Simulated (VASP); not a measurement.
# NaEuC4 (P4/mmm) in VASP: further runs

Runs on NaEuC4. Level: PBE. Tasks: single point.

Program: VASP 6.6.1. These are calculated values, not measurements. Logs are shortened: lines on timing, memory, paths and dates and some standing lists are left out, and cuts for length are marked.

## (1) The cell of the first run

Symmetry: P4/mmm, No. 123, tetragonal system. Conventional cell: a = 3.663 Å, b = 3.663 Å, c = 6.169 Å, α = 90.00°, β = 90.00°, γ = 90.00°. Na (site symmetry 4/mmm) has 10 C at 2.44 to 2.67 Å within 3.2 Å. Eu (site symmetry 4/mmm) has 10 C at 2.44 to 2.67 Å within 3.2 Å. Within 1.7 Å of C (site symmetry 4mm) lie 1 C at 1.28 Å. Within 1.7 Å of C (site symmetry 4mm) lie 1 C at 1.30 Å.

The cell was generated, and may not be a known phase.

## (2) Single point, PBE, collinear spin, ferromagnetic start

Input file INCAR:

```
ALGO = Normal ; EDIFF = 1E-6
ENCUT = 520 ; GGA = PE
ISIF = 2 ; ISMEAR = 0
ISPIN = 2 ; LASPH = True
LCHARG = False ; LMAXMIX = 6
LORBIT = 11 ; LREAL = False
LWAVE = False ; MAGMOM = 0 7 0 0 0 0
NBANDS = 33 ; NELM = 150
PREC = Accurate ; SIGMA = 0.1
```

Input file KPOINTS:

```
k-points
0
Gamma
  6 6 4
```

Input file POSCAR:

```
NaEuC4
1.0
    3.6630646900      0.0000000000      0.0000000000
    0.0000000000      3.6630646900      0.0000000000
    0.0000000000      0.0000000000      6.1693162900
Na Eu C
1 1 4
Direct
    0.5000000000      0.5000000000      0.5000000000
    0.0000000000      0.0000000000      0.0000000000
    0.0000000000      0.0000000000      0.6038380300
    0.5000000000      0.5000000000      0.1051980000
    0.5000000000      0.5000000000      0.8948020000
    0.0000000000      0.0000000000      0.3961619700
```

Potentials or basis: VASP PAW PBE potentials, release 64 (Na_pv, Eu, C).

Command:

```bash
> cat potpaw_PBE.64/Na_pv/POTCAR potpaw_PBE.64/Eu/POTCAR potpaw_PBE.64/C/POTCAR > POTCAR
> mpirun -np 1 vasp_std > vasp.out
```

OUTCAR:

```text
EDIFF = 1E-6
   ENCUT = 520
   GGA = PE
   ISIF = 2
   ISMEAR = 0
   ISPIN = 2
   LASPH = True
   LORBIT = 11
   LREAL = False
   NELM = 150
   PREC = Accurate

 ion  position               nearest neighbor table
   1  0.500  0.500  0.500-
   2  0.000  0.000  0.000-   3 2.44   6 2.44   5 2.67   4 2.67   4 2.67   5 2.67   4 2.67   5 2.67
                             4 2.67   5 2.67
   3  0.000  0.000  0.604-   6 1.28   2 2.44
   4  0.500  0.500  0.105-   5 1.30   2 2.67   2 2.67   2 2.67   2 2.67
   5  0.500  0.500  0.895-   4 1.30   2 2.67   2 2.67   2 2.67   2 2.67
   6  0.000  0.000  0.396-   3 1.28   2 2.44

  LATTYP: Found a simple tetragonal cell.
 ALAT       =     3.6630646900
 C/A-ratio  =     1.6841952879

  Lattice vectors:

 A1 = (   3.6630646900,   0.0000000000,   0.0000000000)
 A2 = (   0.0000000000,   3.6630646900,   0.0000000000)
 A3 = (   0.0000000000,   0.0000000000,   6.1693162900)

Analysis of symmetry for initial positions (statically):
=====================================================================
 Subroutine PRICEL returns:
 Original cell was already a primitive cell.

 Routine SETGRP: Setting up the symmetry group for a
 simple tetragonal supercell.

 Subroutine GETGRP returns: Found 16 space group operations
 (whereof 16 operations were pure point group operations)
 out of a pool of 16 trial point group operations.

The static configuration has the point symmetry D_4h.

Analysis of symmetry for dynamics (positions and initial velocities):
=====================================================================
 Subroutine PRICEL returns:
 Original cell was already a primitive cell.

 Routine SETGRP: Setting up the symmetry group for a
 simple tetragonal supercell.

 Subroutine GETGRP returns: Found 16 space group operations
 (whereof 16 operations were pure point group operations)
 out of a pool of 16 trial point group operations.

The dynamic configuration has the point symmetry D_4h.

Analysis of structural, dynamic, and magnetic symmetry:
=====================================================================
 Subroutine PRICEL returns:
 Original cell was already a primitive cell.

 Routine SETGRP: Setting up the symmetry group for a
 simple tetragonal supercell.

 Subroutine GETGRP returns: Found 16 space group operations
 (whereof 16 operations were pure point group operations)
 out of a pool of 16 trial point group operations.

The overall configuration has the point symmetry D_4h.

 Subroutine INISYM returns: Found 16 space group operations
 (whereof 16 operations are pure point group operations),
 and found     1 'primitive' translations

----------------------------------------------------------------------------------------

                                     Primitive cell

  volume of cell :      82.7802

  direct lattice vectors                    reciprocal lattice vectors
     3.663064690  0.000000000  0.000000000     0.272995452  0.000000000  0.000000000
     0.000000000  3.663064690  0.000000000     0.000000000  0.272995452  0.000000000
     0.000000000  0.000000000  6.169316290     0.000000000  0.000000000  0.162092516

  length of vectors
     3.663064690  3.663064690  6.169316290     0.272995452  0.272995452  0.162092516

  position of ions in fractional coordinates (direct lattice)
     0.500000000  0.500000000  0.500000000
     0.000000000  0.000000000  0.000000000
     0.000000000  0.000000000  0.603838030
     0.500000000  0.500000000  0.105198000
     0.500000000  0.500000000  0.894802000
     0.000000000  0.000000000  0.396161970

  ion indices of the primitive-cell ions
   primitive index   ion index
                 1           1
                 2           2
                 3           3
                 4           4
                 5           5
                 6           6

----------------------------------------------------------------------------------------

 KPOINTS: k-points

Automatic generation of k-mesh.
 Grid dimensions read from file:
 generate k-points for:    6    6    4

 Generating k-lattice:

  Cartesian coordinates                     Fractional coordinates (reciprocal lattice)
     0.045499242  0.000000000  0.000000000     0.166666667  0.000000000  0.000000000
     0.000000000  0.045499242  0.000000000     0.000000000  0.166666667  0.000000000
     0.000000000  0.000000000  0.040523129     0.000000000  0.000000000  0.250000000

  Length of vectors
     0.045499242  0.045499242  0.040523129

  Shift w.r.t. Gamma in fractional coordinates (k-lattice)
     0.000000000  0.000000000  0.000000000

 Subroutine IBZKPT returns following result:
 ===========================================

 Found     30 irreducible k-points:

 Following reciprocal coordinates:
            Coordinates               Weight
  0.000000  0.000000  0.000000      1.000000
  0.166667  0.000000  0.000000      4.000000
  0.333333  0.000000  0.000000      4.000000
  0.500000  0.000000  0.000000      2.000000
  0.166667  0.166667  0.000000      4.000000
  0.333333  0.166667  0.000000      8.000000
[... 16 lines left out ...]
  0.333333  0.000000  0.500000      4.000000
  0.500000  0.000000  0.500000      2.000000
 [... further k-points ...]
   k-points           NKPTS =     30   k-points in BZ     NKDIM =     30   number of bands    NBANDS=     33
   number of dos      NEDOS =    301   number of ions     NIONS =      6
   total plane-waves  NPLWV =  37632
   dimension x,y,z NGX =    28 NGY =   28 NGZ =   48
   dimension x,y,z NGXF=    56 NGYF=   56 NGZF=   96
   ions per type =               1   1   4
   NGX,Y,Z   is equivalent  to a cutoff of  12.71, 12.71, 12.93 a.u.
   NGXF,Y,Z  is equivalent  to a cutoff of  25.42, 25.42, 25.87 a.u.
 SYSTEM =  unknown system
   PREC   = accura    normal or accurate (medium, high low for compatibility)
   ISTART =      0    job   : 0-new  1-cont  2-samecut
   ICHARG =      2    charge: 1-file 2-atom 10-const
   ISPIN  =      2    spin polarized calculation?
   LNONCOLLINEAR =      F non collinear calculations
   LSORBIT =      F    spin-orbit coupling
   LASPH  =      T    aspherical Exc in radial PAW
   ENCUT  =  520.0 eV  38.22 Ry    6.18 a.u.   6.81  6.81 11.47*2*pi/ulx,y,z
   NELM   =    150;   NELMIN=  2; NELMDL= -5     # of ELM steps
   EDIFF  = 0.1E-05   stopping-criterion for ELM
   LREAL  =      F    real-space projection
   EDIFFG = 0.1E-04   stopping-criterion for IOM
   NSW    =      0    number of steps for IOM
   IBRION =     -1    ionic relax: 0-MD 1-quasi-New 2-CG
   NFREE  =      0    steps in history (QN), initial steepest desc. (CG)
   ISIF   =      2    stress and relaxation
   ISYM   =      2    0-nonsym 1-usesym 2-fastsym
   POTIM  = 0.5000    time-step for ionic-motion
   TEBEG  =    0.0;   TEEND  =   0.0 temperature during run
   PSTRESS=    0.0 pullay stress
   NELECT =      40.0000    total number of electrons
   NUPDOWN=      -1.0000    fix difference up-down
   EMIN   =  10.00;   EMAX   =-10.00  energy-range for DOS
   EFERMI =   0.00;   METHOD = LEGACY
   ISMEAR =     0;   SIGMA  =   0.10  broadening in eV -4-tet -1-fermi 0-gaus
   EFERMI_NEDOS =   21; number of points for ismear=-14 and -15
   IALGO  =     38    algorithm
   IMIX   =      4    mixing-type and parameters
     AMIX     =   0.40;   BMIX     =  1.00
     AMIX_MAG =   1.60;   BMIX_MAG =  1.00
  volume/ion in A,a.u.               =      13.80        93.10
  Fermi-wavevector in a.u.,A,eV,Ry     =   1.284654  2.427644 22.454174  1.650335
  Thomas-Fermi vector in A             =   2.416835
   LORBIT       =     11    0 simple, 1 ext, 2 COOP (PROOUT), +10 PAW based schemes
   GGA     = PE    functional components
   LHFCALC =     F    Hartree Fock is set to
   AEXX    =    0.0000 exact exchange contribution
   IVDW    =     0    specifies the selected vdW correction
   LEPSILON=     F    determine dielectric tensor
   LRPA    =     F    only Hartree local field effects (RPA)
 spin polarized calculation
 Gauss-broadening in eV      SIGMA  =   0.10
  energy-cutoff  :      520.00
  volume of cell :       82.78
 maximum number of plane-waves:      2260
 NGX is ok and might be reduce to    28

 number of electron      40.0000008 magnetization       6.0103142

 Free energy of the ion-electron system (eV)
  ---------------------------------------------------
  ext. energy  EPLUGINS =         0.00000000
  ---------------------------------------------------
  free energy    TOTEN  =       -45.92960066 eV

  energy without entropy =      -45.91367783  energy(sigma->0) =      -45.92163925

 E-fermi :   1.6864     XC(G=0): -10.1144

 val. band max:        1.6698786479   @ k =   0.1667   0.1667   0.0000
 cond. band min:       1.6966954519   @ k =   0.3333   0.0000   0.0000
 fundamental gap:      0.0268168040
 Fermi energy:         1.6864068678

 spin component 1

 k-point     1 :       0.0000    0.0000    0.0000
  band No.  band energies     occupation
      1     -38.9094      1.00000
      2     -19.2709      1.00000
      3     -19.2709      1.00000
      4     -19.2665      1.00000
      5     -17.5648      1.00000
      6     -17.3839      1.00000
[... 24 lines left out ...]
     31       8.8545      0.00000
     32       9.3723      0.00000

 k-point     2 :       0.1667    0.0000    0.0000
  band No.  band energies     occupation
      1     -38.9027      1.00000
      2     -19.2811      1.00000
      3     -19.2696      1.00000
      4     -19.2650      1.00000
      5     -17.5767      1.00000
      6     -17.5505      1.00000
[... 24 lines left out ...]
     31       8.6082      0.00000
     32       9.8316      0.00000
[... 733 lines left out ...]
     31       8.6755      0.00000
     32       9.7142      0.00000

 k-point    24 :       0.5000    0.0000    0.5000
  band No.  band energies     occupation
      1     -38.8824      1.00000
      2     -19.3125      1.00000
      3     -19.2657      1.00000
      4     -19.2636      1.00000
      5     -18.0762      1.00000
      6     -17.5136      1.00000
[... 24 lines left out ...]
     31       8.0859      0.00000
     32      10.4465      0.00000

 [... further k-points ...]

 spin component 2

 k-point     1 :       0.0000    0.0000    0.0000
  band No.  band energies     occupation
      1     -36.0702      1.00000
      2     -19.2710      1.00000
      3     -19.2710      1.00000
      4     -19.2665      1.00000
      5     -15.6839      1.00000
      6     -15.3226      1.00000
[... 24 lines left out ...]
     31       8.7215      0.00000
     32       9.4404      0.00000

 k-point     2 :       0.1667    0.0000    0.0000
  band No.  band energies     occupation
      1     -36.0614      1.00000
      2     -19.2813      1.00000
      3     -19.2697      1.00000
      4     -19.2652      1.00000
      5     -15.6640      1.00000
      6     -15.6339      1.00000
[... 24 lines left out ...]
     31       9.0756      0.00000
     32       9.9053      0.00000
[... 733 lines left out ...]
     31       9.4848      0.00000
     32      10.4493      0.00000

 k-point    24 :       0.5000    0.0000    0.5000
  band No.  band energies     occupation
      1     -36.0349      1.00000
      2     -19.3125      1.00000
      3     -19.2658      1.00000
      4     -19.2631      1.00000
      5     -16.3404      1.00000
      6     -15.6236      1.00000
[... 24 lines left out ...]
     31       8.6620      0.00000
     32      11.2510      0.00000

 [... further k-points ...]

 [bands above 32 left out]

------------------------ aborting loop because EDIFF is reached ----------------------------------------

  FORCE on cell =-STRESS in cart. coord.  units (eV):
  Direction    XX          YY          ZZ          XY          YZ          ZX
  --------------------------------------------------------------------------------------
  -------------------------------------------------------------------------------------
  Total        6.4483965      6.4483965     -0.1569625      0.0000000     -0.0000000     -0.0000000
  in kB      124.8061844    124.8061844     -3.0379476      0.0000000     -0.0000000     -0.0000000
  external PRESSURE =      82.1914737 kB  Pullay stress =       0.0000000 kB

 VOLUME and BASIS-vectors are now :
 -----------------------------------------------------------------------------
  energy-cutoff  :      520.00
  volume of cell :       82.78
      direct lattice vectors                 reciprocal lattice vectors
     3.663064690  0.000000000  0.000000000     0.272995452  0.000000000  0.000000000
     0.000000000  3.663064690  0.000000000     0.000000000  0.272995452  0.000000000
     0.000000000  0.000000000  6.169316290     0.000000000  0.000000000  0.162092516

 POSITION                                       TOTAL-FORCE (eV/Angst)
 -----------------------------------------------------------------------------------
      1.83153      1.83153      3.08466        -0.000000     -0.000000     -0.000000
      0.00000      0.00000      0.00000        -0.000000     -0.000000     -0.000000
      0.00000      0.00000      3.72527        -0.000000     -0.000000     -1.740147
      1.83153      1.83153      0.64900         0.000000      0.000000     -2.262581
      1.83153      1.83153      5.52032        -0.000000      0.000000      2.262581
      0.00000      0.00000      2.44405         0.000000     -0.000000      1.740147
 -----------------------------------------------------------------------------------
    total drift:                                0.000000      0.000000     -0.000000

  FREE ENERGIE OF THE ION-ELECTRON SYSTEM (eV)
  ---------------------------------------------------
  free  energy   TOTEN  =       -45.9296006568 eV

  energy  without entropy=      -45.9136778344  energy(sigma->0) =      -45.92163925

 total charge

# of ion       s       p       d       f       tot
--------------------------------------------------
    1        0.060   6.006   0.000   0.000   6.067
    2        2.049   5.778   0.490   6.337  14.654
    3        0.945   1.545   0.000   0.000   2.490
    4        0.938   1.559   0.000   0.000   2.497
    5        0.938   1.559   0.000   0.000   2.497
    6        0.945   1.545   0.000   0.000   2.490
--------------------------------------------------
tot          5.874  17.993   0.490   6.337  30.695

 magnetization (x)

# of ion       s       p       d       f       tot
--------------------------------------------------
    1        0.000  -0.000   0.000   0.000  -0.000
    2       -0.011  -0.116   0.070   6.225   6.168
    3       -0.014  -0.096   0.000   0.000  -0.110
    4       -0.010  -0.029   0.000   0.000  -0.039
    5       -0.010  -0.029   0.000   0.000  -0.039
    6       -0.014  -0.096   0.000   0.000  -0.110
--------------------------------------------------
tot         -0.057  -0.366   0.070   6.225   5.872
```

Run time: 6.8 min. Hardware: 1 thread of AMD EPYC 9R45 (Zen 5), shared host; peak memory 0.28 GiB.

What came out:

```
Free energy                                           : -45.9296 eV
Pressure                                              : 8.2 GPa
Largest force                                         : 2.263 eV/Å
Band gap on the k mesh                                : zero (filled and empty bands overlap)
Net moment                                            : 6.01 μB per cell
Site moments                                          : Na -0.00; Eu +6.17; C -0.11, -0.04 (each value once) μB
Valence electrons inside the program's atomic spheres : Na 6.07; Eu 14.65; C 2.49, 2.50 (each value once)
```

Forces in eV/Å, atoms in the order of the input:
```
Na   0.000  0.000  0.000
Eu   0.000  0.000  0.000
C    0.000  0.000 -1.740
C    0.000  0.000 -2.263
C    0.000  0.000  2.263
C    0.000  0.000  1.740
```

Caveat: the stress differs along the axes, from -0 to 12 GPa; spin-orbit coupling is left out, which moves the levels of the heavy elements; semilocal functionals describe open f shells poorly, which spoils levels, moments and volumes; forces of over 1 eV/Å act on the atoms, so gaps and moduli don't describe the material at rest.

## (3) Single point, PBE, collinear spin, ferromagnetic start

This run uses another cell than the first one, of 16.44 Å³/atom.

Input file INCAR:

```
SYSTEM = NaEuC4
PREC = Accurate ; ENCUT = 520
EDIFF = 1E-6 ; ISMEAR = 0
SIGMA = 0.1 ; LREAL = .FALSE.
LASPH = .TRUE. ; NELM = 150
ALGO = Normal ; ISIF = 2
LWAVE = .FALSE. ; LCHARG = .FALSE.
ISPIN = 2 ; MAGMOM = 0 7 0 0 0 0
LORBIT = 11 ; LMAXMIX = 6
GGA = PE ; NBANDS = 33
```

Input file KPOINTS:

```
Automatic mesh
0
G
  6 6 4
  0 0 0
```

Input file POSCAR:

```
NaEuC4
1.0
    3.9544181928      0.0000000000      0.0000000000
    0.0000000000      3.9544181928      0.0000000000
    0.0000000000      0.0000000000      6.3091290340
Na Eu C
1 1 4
Direct
    0.5000000000      0.5000000000      0.5000000000
    0.0000000000      0.0000000000      0.0000000000
    0.0000000000      0.0000000000      0.5999188472
    0.5000000000      0.5000000000      0.1001168017
    0.5000000000      0.5000000000      0.8998831983
    0.0000000000      0.0000000000      0.4000811528
```

Potentials or basis: VASP PAW PBE potentials, release 64 (Na_pv, Eu, C).

Command:

```bash
> cat potpaw_PBE.64/Na_pv/POTCAR potpaw_PBE.64/Eu/POTCAR potpaw_PBE.64/C/POTCAR > POTCAR
> mpirun -np 1 vasp_std > vasp.out
```

It took 6.3 min on 1 thread of AMD EPYC 9R45 (Zen 5), shared host; peak memory 0.32 GiB.

The run converged. Its results:

```
Free energy                                           : -46.5055 eV
Pressure                                              : 0.2 GPa
Largest force                                         : 0.100 eV/Å
Band gap on the k mesh                                : zero (filled and empty bands overlap)
Net moment                                            : 6.01 μB per cell
Site moments                                          : Na +0.00; Eu +6.23; C -0.12, -0.05 (each value once) μB
Valence electrons inside the program's atomic spheres : Na 6.03; Eu 14.53; C 2.50, 2.51 (each value once)
```

Forces in eV/Å, atoms in the order of the input:
```
Na   0.000  0.000  0.000
Eu   0.000  0.000  0.000
C    0.000  0.000  0.098
C    0.000  0.000  0.100
C    0.000  0.000 -0.100
C    0.000  0.000 -0.098
```

Stress tensor (GPa, compression positive):
```
0.07 0.00 0.00
0.00 0.07 0.00
0.00 0.00 0.45
```

Levels at points of the mesh, in eV from the Fermi level:
Spin up:
| k point | band 20 | band 21 | band 22 | band 23 | band 24 | band 25 | band 26 | band 27 |
| --- | --- | --- | --- | --- | --- | --- | --- | --- |
| (0.00, 0.00, 0.00) | -0.23 | -0.16 | 0.01 | 0.14 | 0.14 | 1.94 | 3.00 | 3.00 |
| (0.50, 0.00, 0.00) | -0.27 | -0.22 | -0.19 | -0.17 | 0.03 | 3.87 | 4.18 | 4.62 |
| (0.50, 0.50, 0.00) | -0.25 | -0.20 | -0.20 | -0.19 | -0.08 | 1.21 | 1.21 | 5.97 |
| (0.00, 0.00, 0.50) | -0.31 | -0.28 | 0.08 | 0.08 | 0.68 | 1.96 | 4.05 | 4.05 |
| (0.50, 0.00, 0.50) | -0.33 | -0.30 | -0.26 | -0.19 | 0.25 | 4.73 | 5.18 | 5.27 |
| (0.50, 0.50, 0.50) | -0.25 | -0.23 | -0.23 | -0.19 | 0.66 | 2.65 | 2.65 | 5.18 |
Spin down:
| k point | band 15 | band 16 | band 17 | band 18 | band 19 | band 20 |
| --- | --- | --- | --- | --- | --- | --- |
| (0.00, 0.00, 0.00) | -0.61 | -0.61 | -0.33 | 2.56 | 3.29 | 3.29 |
| (0.50, 0.00, 0.00) | -1.59 | -0.63 | -0.13 | 3.39 | 4.03 | 4.10 |
| (0.50, 0.50, 0.00) | -1.22 | -1.22 | -0.89 | 1.45 | 1.45 | 4.04 |
| (0.00, 0.00, 0.50) | -0.82 | -0.70 | -0.32 | 2.59 | 4.09 | 4.17 |
| (0.50, 0.00, 0.50) | -0.93 | -0.71 | -0.52 | 3.35 | 4.02 | 4.10 |
| (0.50, 0.50, 0.50) | -1.79 | -0.70 | -0.23 | 2.93 | 2.93 | 3.88 |

Caveat: spin-orbit coupling is left out, which moves the levels of the heavy elements; semilocal functionals describe open f shells poorly, which spoils levels, moments and volumes. The state reached can hang on the start; a lower one may exist.

The gap in the log of VASP goes by the Fermi energy; the results here count the filled bands.